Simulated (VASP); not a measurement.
Write the native input for VASP 6.6.1 that does the following.

```yaml
Task: single point
Functional: r2SCAN
Potentials_or_basis: VASP PAW PBE potentials, release 64 (Ca_sv, S)
Cutoff: 550 eV
k_mesh: 7 × 7 × 7
Occupations: gaussian, width 0.05 eV
Spin: no spin polarisation
Dipole_correction: no
Further_INCAR_settings: ALGO = Normal; EDIFF = 1e-06; NBANDS = 15
```

Crystal: CaS.

```
Ca S
1.0
     0.00000    2.84300    2.84300
     2.84300    0.00000    2.84300
     2.84300    2.84300    0.00000
Ca S
1 1
Direct
  0.00000 0.00000 0.00000
  0.50000 0.50000 0.50000
```

One way to write it, as run:

POSCAR

```
CaS
1.0
    0.0000000000      2.8430000000      2.8430000000
    2.8430000000      0.0000000000      2.8430000000
    2.8430000000      2.8430000000      0.0000000000
Ca S
1 1
Direct
    0.0000000000      0.0000000000      0.0000000000
    0.5000000000      0.5000000000      0.5000000000
```

INCAR.step1

```
SYSTEM = CaS
ALGO     = Normal         ! electronic algorithm
EDIFF    = 1E-5           ! SCF threshold, eV
ENCUT    = 550            ! plane-wave cutoff, eV
GGA      = PE             ! functional
GGA_COMPAT= .FALSE.      
ISMEAR   = 0              ! smearing method
LASPH    = .TRUE.         ! aspherical terms in the spheres
LCHARG   = .FALSE.        ! write CHGCAR
LREAL    = .FALSE.        ! projectors in reciprocal space
LWAVE    = .TRUE.         ! write WAVECAR
NBANDS   = 15             ! bands
NELM     = 120            ! most SCF steps
PREC     = Accurate       ! precision mode
SIGMA    = 0.05           ! smearing width, eV
```

INCAR.step2

```
SYSTEM = CaS
ALGO     = Normal         ! electronic algorithm
EDIFF    = 1E-6           ! SCF threshold, eV
ENCUT    = 550            ! plane-wave cutoff, eV
GGA_COMPAT= .FALSE.      
ISIF     = 2              ! what is computed and relaxed
ISMEAR   = 0              ! smearing method
ISTART   = 1            
LASPH    = .TRUE.         ! aspherical terms in the spheres
LCHARG   = .FALSE.        ! write CHGCAR
LMIXTAU  = .TRUE.       
LREAL    = .FALSE.        ! projectors in reciprocal space
LWAVE    = .FALSE.        ! write WAVECAR
METAGGA  = R2SCAN         ! meta-GGA
NBANDS   = 15             ! bands
NELM     = 120            ! most SCF steps
PREC     = Accurate       ! precision mode
SIGMA    = 0.05           ! smearing width, eV
```

KPOINTS

```
k-points
0
G
  7 7 7
  0 0 0
```

Potentials or basis: VASP PAW PBE potentials, release 64 (Ca_sv, S).

Command:

```sh
$ cat potpaw_PBE.64/Ca_sv/POTCAR potpaw_PBE.64/S/POTCAR > POTCAR
$ cp INCAR.step1 INCAR
$ mpirun -np 1 vasp_std > vasp.out
$ cp INCAR.step2 INCAR
$ mpirun -np 1 vasp_std > vasp.out
```

It gave:

```json
{"Pressure": "0.6 GPa", "Band gap on the k mesh": "2.86 eV (least direct gap 3.67 eV)"}
```

Caveat: the PAW data sets were made with another functional, which shifts forces and pressure a little; an odd mesh through Γ misses points on the zone boundary, where band edges can lie.

Run time: 120 s on 1 thread of Intel Xeon 8259CL, with other jobs on the host, peak memory 0.19 GiB.
